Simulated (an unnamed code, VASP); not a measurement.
Two plane-wave programs on BaO

```
Ba O
1.0
     0.00000    2.69386    2.69386
     2.69386    0.00000    2.69386
     2.69386    2.69386    0.00000
Ba O
1 1
Direct
  0.00000 0.00000 0.00000
  0.50000 0.50000 0.50000
```

Alike in both runs: task single point; functional r2SCAN; k mesh 8 × 8 × 8; occupations fermi-dirac, width 0.05 eV; no spin polarisation.

|  | VASP | unnamed code |
| --- | --- | --- |
| version | VASP 6.6.1 | unnamed code |
| potentials or method | VASP PAW PBE potentials, release 64 (Ba_sv, O) | unnamed-code PAW |
| plane-wave cutoff (eV) | 660 | 500 |
| valence electrons in the cell | 16 | 16 |

|  | VASP | unnamed code | unnamed code less VASP |
| --- | --- | --- | --- |
| gap on the k mesh at the Fermi level (eV) | 1.98 | 2.05 | +0.071 |
| least direct gap on the mesh (eV) | 1.98 | 2.05 | +0.071 |
| pressure (GPa) | 10.2 | 7.9 | -2.26 |

VASP's potentials were made for PBE, not for r2SCAN. With one functional, cell and mesh, what is left measures potentials, basis and numerics.

Neither program's run includes spin-orbit coupling.

Time and hardware:

|  | VASP | unnamed code |
| --- | --- | --- |
| wall time | not given | 3.2 s |
| run on | 1 core | 2 threads |
| processor | Intel Xeon 6975P-C (Granite Rapids) | AMD EPYC 7R43 (Zen 3) |
| launch command | `mpirun -np 1 vasp_std > vasp.out` | `dft run input.yaml --threads 2 --pin off --max-ram 5632MiB --backend cpu --events-out ev --progress --plain --runs-dir out` |

Each time is that of a single run on a shared host, so it is rough. A run may also have computed things that aren't shown. The unnamed code was a development build. These times show the scale of the cost.
